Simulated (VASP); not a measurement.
# YbC (P-6m2) in VASP: relaxation of shape and atoms at fixed volume with PBE

Aim: the relaxation of shape and atoms at fixed volume of YbC with PBE.

Everything below comes from runs of VASP 6.6.1. Logs are shortened: lines on timing, memory, paths and dates and some standing lists are left out, and cuts for length are marked.

## (1) The cell of the first run

The structure is hexagonal, space group P-6m2 (No. 187). Conventional cell: a = 3.407 Å, b = 3.407 Å, c = 3.078 Å, α = 90.00°, β = 90.00°, γ = 120.00°. Yb (site symmetry -6m2) has 6 C at 2.50 Å and 8 Yb at 3.08 to 3.41 Å within 3.5 Å. C (site symmetry -6m2) has 6 Yb at 2.50 Å and 8 C at 3.08 to 3.41 Å within 3.5 Å.

## (2) Relaxation of shape and atoms at fixed volume, PBE, collinear spin (15.47 Å³/atom)

File INCAR:

```
ALGO = Normal
EDIFF = 1E-7
EDIFFG = -0.01
ENCUT = 600
GGA = PE
GGA_COMPAT = False
IBRION = 2
ISIF = 4
ISMEAR = 0
ISPIN = 2
LASPH = True
LCHARG = False
LMAXMIX = 6
LORBIT = 11
LREAL = False
LWAVE = False
MAGMOM = 0.05 0
NELM = 200
NELMIN = 4
NSW = 60
PREC = Accurate
SIGMA = 0.05
```

File KPOINTS:

```
k-points
0
Gamma
  12 12 10
```

File POSCAR:

```
YbC
1.0
    3.4071528862      0.0000000000      0.0000000000
   -1.7035764431      2.9506809540      0.0000000000
    0.0000000000      0.0000000000      3.0777028448
Yb C
1 1
Direct
    0.0000000000      0.0000000000      0.0000000000
    0.6666666667      0.3333333333      0.5000000000
```

Potentials or basis: VASP PAW PBE potentials, release 64 (Yb, C).

Launch:

```console
$ cat potpaw_PBE.64/Yb/POTCAR potpaw_PBE.64/C/POTCAR > POTCAR
$ mpirun -np 1 vasp_std > vasp.out
```

OUTCAR:

```text
EDIFF = 1E-7
   EDIFFG = -0.01
   ENCUT = 600
   GGA = PE
   IBRION = 2
   ISIF = 4
   ISMEAR = 0
   ISPIN = 2
   LASPH = True
   LORBIT = 11
   LREAL = False
   NELM = 200
   NELMIN = 4
   NSW = 60
   PREC = Accurate

 ion  position               nearest neighbor table
   1  0.000  0.000  0.000-   2 2.50   2 2.50   2 2.50   2 2.50   2 2.50   2 2.50
   2  0.667  0.333  0.500-   1 2.50   1 2.50   1 2.50   1 2.50   1 2.50   1 2.50

  LATTYP: Found a hexagonal cell.
 ALAT       =     3.4071528862
 C/A-ratio  =     0.9033063521

  Lattice vectors:

 A1 = (   3.4071528862,   0.0000000000,   0.0000000000)
 A2 = (  -1.7035764431,   2.9506809540,   0.0000000000)
 A3 = (   0.0000000000,   0.0000000000,   3.0777028448)

Analysis of symmetry for initial positions (statically):
=====================================================================
 Subroutine PRICEL returns:
 Original cell was already a primitive cell.

 Routine SETGRP: Setting up the symmetry group for a
 hexagonal supercell.

 Subroutine GETGRP returns: Found 12 space group operations
 (whereof 12 operations were pure point group operations)
 out of a pool of 24 trial point group operations.

The static configuration has the point symmetry D_3h.

Analysis of symmetry for dynamics (positions and initial velocities):
=====================================================================
 Subroutine PRICEL returns:
 Original cell was already a primitive cell.

 Routine SETGRP: Setting up the symmetry group for a
 hexagonal supercell.

 Subroutine GETGRP returns: Found 12 space group operations
 (whereof 12 operations were pure point group operations)
 out of a pool of 24 trial point group operations.

The dynamic configuration has the point symmetry D_3h.

Analysis of structural, dynamic, and magnetic symmetry:
=====================================================================
 Subroutine PRICEL returns:
 Original cell was already a primitive cell.

 Routine SETGRP: Setting up the symmetry group for a
 hexagonal supercell.

 Subroutine GETGRP returns: Found 12 space group operations
 (whereof 12 operations were pure point group operations)
[... 115 lines left out ...]
   EMIN   =  10.00;   EMAX   =-10.00  energy-range for DOS
   EFERMI =   0.00;   METHOD = LEGACY
   ISMEAR =     0;   SIGMA  =   0.05  broadening in eV -4-tet -1-fermi 0-gaus
   EFERMI_NEDOS =   21; number of points for ismear=-14 and -15
   IALGO  =     38    algorithm
   IMIX   =      4    mixing-type and parameters
     AMIX     =   0.40;   BMIX     =  1.00
     AMIX_MAG =   1.60;   BMIX_MAG =  1.00
  volume/ion in A,a.u.               =      15.47       104.40
  Fermi-wavevector in a.u.,A,eV,Ry     =   1.583485  2.992353 34.115590  2.507425
  Thomas-Fermi vector in A             =   2.683248
   LORBIT       =     11    0 simple, 1 ext, 2 COOP (PROOUT), +10 PAW based schemes
   GGA     = PE    functional components
   LHFCALC =     F    Hartree Fock is set to
   AEXX    =    0.0000 exact exchange contribution
   IVDW    =     0    specifies the selected vdW correction
   LEPSILON=     F    determine dielectric tensor
   LRPA    =     F    only Hartree local field effects (RPA)
 conjugate gradient relaxation of ions
 spin polarized calculation
 Gauss-broadening in eV      SIGMA  =   0.05
  energy-cutoff  :      600.00
  volume of cell :       30.94
 maximum number of plane-waves:      1050
 NGX is ok and might be reduce to    28

 number of electron      27.9999989 magnetization       0.0195064

 number of electron      27.9999989 magnetization      -0.2001454

 Free energy of the ion-electron system (eV)
  ---------------------------------------------------
  ext. energy  EPLUGINS =         0.00000000
  ---------------------------------------------------
  free energy    TOTEN  =       -11.39540656 eV

  energy without entropy =      -11.39193961  energy(sigma->0) =      -11.39367308

 E-fermi :   2.8178     XC(G=0): -11.6186

 val. band max:        2.8147567781   @ k =   0.3333   0.0000   0.3000
 cond. band min:       2.8179496199   @ k =   0.2500   0.1667   0.1000
 fundamental gap:      0.0031928419
 Fermi energy:         2.8178030911

 spin component 1

 k-point     1 :       0.0000    0.0000    0.0000
  band No.  band energies     occupation
      1     -48.2899      1.00000
      2     -20.2144      1.00000
      3     -20.2144      1.00000
      4     -20.0688      1.00000
      5      -7.7367      1.00000
      6       1.8997      1.00000
[... 493 lines left out ...]
     17       9.3672      0.00000
     18      10.0653      0.00000

 [... further k-points ...]

 spin component 2

 k-point     1 :       0.0000    0.0000    0.0000
  band No.  band energies     occupation
      1     -48.3129      1.00000
      2     -20.2319      1.00000
      3     -20.2319      1.00000
      4     -20.0928      1.00000
      5      -7.8785      1.00000
      6       1.8280      1.00000
[... 493 lines left out ...]
     17       9.2929      0.00000
     18      10.0350      0.00000

 [... further k-points ...]
[... 5 lines left out ...]
  --------------------------------------------------------------------------------------
  -------------------------------------------------------------------------------------
  Total        0.4243793      0.4243793      0.4405457      0.0000000      0.0000000     -0.0000000
  in kB       21.9747646     21.9747646     22.8118763      0.0000000      0.0000000     -0.0000000
  external PRESSURE =      22.2538018 kB  Pullay stress =       0.0000000 kB

 VOLUME and BASIS-vectors are now :
 -----------------------------------------------------------------------------
  energy-cutoff  :      600.00
  volume of cell :       30.94
      direct lattice vectors                 reciprocal lattice vectors
     3.407152886  0.000000000  0.000000000     0.293500184  0.169452410  0.000000000
    -1.703576443  2.950680954  0.000000000     0.000000000  0.338904821  0.000000000
     0.000000000  0.000000000  3.077702845     0.000000000  0.000000000  0.324917658

 POSITION                                       TOTAL-FORCE (eV/Angst)
 -----------------------------------------------------------------------------------
      0.00000      0.00000      0.00000         0.000000      0.000000      0.000000
      1.70358      0.98356      1.53885        -0.000000      0.000000      0.000000
 -----------------------------------------------------------------------------------
    total drift:                               -0.000000      0.000000     -0.000000

  FREE ENERGIE OF THE ION-ELECTRON SYSTEM (eV)
  ---------------------------------------------------
  free  energy   TOTEN  =       -11.3954065552 eV

  energy  without entropy=      -11.3919396081  energy(sigma->0) =      -11.39367308

 reached required accuracy - stopping structural energy minimisation

 total charge

# of ion       s       p       d       f       tot
--------------------------------------------------
    1        2.186   6.107   0.592  13.371  22.256
    2        0.918   1.332   0.000   0.000   2.249
--------------------------------------------------
tot          3.104   7.439   0.592  13.371  24.506

 magnetization (x)

# of ion       s       p       d       f       tot
--------------------------------------------------
    1        0.000  -0.012  -0.012  -0.035  -0.059
    2       -0.003  -0.070   0.000   0.000  -0.074
--------------------------------------------------
tot         -0.003  -0.083  -0.012  -0.035  -0.133
```

OSZICAR:

```text
N       E                     dE             d eps       ncg     rms          rms(c)
DAV:   1     0.146871888406E+03    0.14687E+03   -0.11422E+04 10258   0.115E+04
DAV:   2     0.907752634618E+01   -0.13779E+03   -0.13355E+03 10310   0.633E+02
DAV:   3    -0.128456686643E+02   -0.21923E+02   -0.21141E+02 12154   0.167E+02
[... 47 lines left out ...]
DAV:  51    -0.113953992569E+02    0.35022E-06   -0.55448E-05 15634   0.101E-01    0.377E-01
DAV:  52    -0.113954097466E+02   -0.10490E-04   -0.32235E-05 13838   0.196E-01    0.287E-01
DAV:  53    -0.113954078427E+02    0.19039E-05   -0.69157E-06 15316   0.788E-02    0.221E-01
DAV:  54    -0.113954076789E+02    0.16381E-06   -0.33428E-06 14320   0.466E-02    0.152E-01
DAV:  55    -0.113954065851E+02    0.10938E-05   -0.33655E-06 14340   0.400E-02    0.922E-02
DAV:  56    -0.113954065552E+02    0.29864E-07   -0.81598E-07 13434   0.467E-02
   1 F= -.11395407E+02 E0= -.11393673E+02  d E =-.113954E+02  mag=    -0.1984
```

Run time: 21 min. Hardware: 1 thread of Intel Xeon 8259CL, shared host; peak memory 0.3 GiB.

Results:

```yaml
Free_energy: -11.3954 eV
Pressure_after_relaxing: 2.2 GPa
Net_moment: -0.20 μB per cell
Site_moments: Yb -0.06; C -0.07 μB
Valence_electrons_inside_the_program's_atomic_spheres: Yb 22.26; C 2.25
```

Final structure:
```
Yb C
1.0
     3.40715    0.00000    0.00000
    -1.70358    2.95068    0.00000
     0.00000    0.00000    3.07770
Yb C
1 1
Direct
  0.00000 0.00000 0.00000
  0.66667 0.33333 0.50000
```

Caveat: spin-orbit coupling is left out, which moves the levels of the heavy elements.
